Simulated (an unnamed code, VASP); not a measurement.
# YAlSe3: VASP beside the unnamed code

The input INCAR:

```
SYSTEM = YAlSe3
PREC = Accurate
ENCUT = 500
EDIFF = 1E-7
ISMEAR = 0
SIGMA = 0.1
LREAL = .FALSE.
LASPH = .TRUE.
NELM = 120
ALGO = Normal
ISIF = 3
LWAVE = .FALSE.
LCHARG = .FALSE.
GGA = PE
IBRION = 2
NSW = 90
EDIFFG = -0.04
GGA_COMPAT = .FALSE.
NELMIN = 4
```

Contents of KPOINTS:

```
regular mesh
0
G
  4 4 4
  0 0 0
```

Contents of POSCAR:

```
YAlSe3
1.0
    4.5904483400      0.0000000000      0.0000000000
    0.0000000000      4.5904483400      0.0000000000
    0.0000000000      0.0000000000      6.9861803400
Y Al Se
1 1 3
Direct
    0.5000000000      0.5000000000      0.0000000000
    0.5000000000      0.5000000000      0.5000000000
    0.5000000000      0.5000000000      0.2765232900
    0.5000000000      0.5000000000      0.7234767100
    0.0000000000      0.0000000000      0.5000000000
```

Input for the unnamed code:

```yaml
crystal:
  lattice:
    - [4.59044834, 0.0, 0.0]
    - [0.0, 4.59044834, 0.0]
    - [0.0, 0.0, 6.98618034]
  atoms:
    - { symbol: "Y", position: [0.5, 0.5, 0.0] }
    - { symbol: Al, position: [0.5, 0.5, 0.5] }
    - { symbol: Se, position: [0.5, 0.5, 0.27652329] }
    - { symbol: Se, position: [0.5, 0.5, 0.72347671] }
    - { symbol: Se, position: [0.0, 0.0, 0.5] }
basis:
  ecutwfc: 420
kpoints:
  mp_grid: { grid: [4, 4, 4] }
hamiltonian:
  xc: pbe
scf:
  occupations: { method: gaussian, width: 0.1 }
  lower_state_search: "off"
output:
  forces: true
  stress: true
  eigenvalues: true
relax:
  adjacent_minimum: "off"
  f_tol: 0.04
  max_steps: 70
  cell: { stress_tol: 0.4 }
```

Alike in both runs: task relaxation of cell and atoms; functional PBE; k mesh 4 × 4 × 4; occupations gaussian, width 0.1 eV; no spin polarisation.

```csv
,VASP,unnamed code
version,VASP 6.6.1,unnamed code
potentials or method,"VASP PAW PBE potentials, release 64 (Y_sv, Al, Se)","scalar-relativistic, plane waves, PAW"
plane-wave cutoff (eV),500,420
valence electrons in the cell,32,62
```

The unnamed code gave:

* gap on the k mesh at the Fermi level, each at its own relaxed structure (eV): none
* relaxed volume (Å³/atom): 27.71
* relaxed length of the cell vector where the two differ most in proportion (Å): 3.699

Question: Estimate VASP's values.

Answer: gap on the k mesh at the Fermi level, each at its own relaxed structure (eV): none; relaxed volume (Å³/atom): 27.76; relaxed length of the cell vector where the two differ most in proportion (Å): 3.704.

A gap of «none» marks a metal or a gap that the smearing closes. VASP's potentials hold 32 valence electrons a cell and the unnamed code's 62, so a difference there can come from the potentials and not from the codes.

How long it took:

|  | VASP | unnamed code |
| --- | --- | --- |
| wall time | not given | 120 s |
| run on | 1 core | 1 thread |
| processor | Intel Xeon Platinum 8559C (Emerald Rapids) | Intel Xeon Platinum 8259CL (Skylake/Cascade Lake) |
| launch command | `mpirun -np 1 vasp_std > vasp.out` | `dft run input.yaml --threads 1 --pin off --max-ram 2048MiB --backend cpu --events-out ev --progress --plain --runs-dir out` |

Each run was timed once on a host shared with other jobs, which can slow it. The unnamed code's time covers its whole relaxation, of 18 steps. The unnamed code was a development build. These times show the scale of the cost.
